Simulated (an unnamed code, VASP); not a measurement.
Y4I: VASP beside the unnamed code

```
Y I
1.0
    -2.98727    2.98727    4.77878
     2.98727   -2.98727    4.77878
     2.98727    2.98727   -4.77878
Y I
4 1
Direct
  0.68938 0.68938 0.00000
  0.50000 0.00000 0.50000
  0.00000 0.50000 0.50000
  0.31062 0.31062 0.00000
  0.00000 0.00000 0.00000
```

Change from the starting cell: species swapped into the SnF4 type (I4/mmm, No. 139).

Alike in both runs: functional PBE; k mesh 6 × 6 × 6; occupations gaussian, width 0.1 eV; no spin polarisation.

The unnamed code relaxed the structure, and its values are those at the end. VASP's run is a single point on that final structure, the one shown.

|  | VASP | unnamed code |
| --- | --- | --- |
| version | VASP 6.6.1 | unnamed code |
| potentials or method | VASP PAW PBE potentials, release 64 (Y_sv, I) | scalar-relativistic, plane waves, PAW |
| plane-wave cutoff (eV) | 520 | 420 |
| valence electrons in the cell | 51 | 61 |

|  | VASP | unnamed code | unnamed code less VASP |
| --- | --- | --- | --- |
| gap on the k mesh at the Fermi level (eV) | none | none | - |
| pressure (GPa) | -0.2 | -0.1 | +0.06 |
| rms of the force components (eV/Å) | 0.003 | 0.003 | -0.0006 |

A gap of «none» marks a metal or a gap that the smearing closes. VASP's potentials hold 51 valence electrons a cell and the unnamed code's 61, so a difference there can come from the potentials and not from the codes.

Spin-orbit coupling is off throughout.

How long it took:

|  | VASP | unnamed code |
| --- | --- | --- |
| wall time | not given | 211 s |
| run on | 1 core | 1 thread |
| processor | Intel Xeon Platinum 8488C (Sapphire Rapids) | Intel Xeon at 2.5 GHz (Skylake/Cascade Lake) |
| launch command | `mpirun -np 1 vasp_std > vasp.out` | `dft run input.yaml --threads 1 --pin off --max-ram 2560MiB --backend cpu --events-out ev --progress --plain --runs-dir out` |

Each time is that of a single run on a shared host, so it is rough. The unnamed code's time covers its whole relaxation, of 10 steps. The unnamed code was a development build. These times show the scale of the cost.
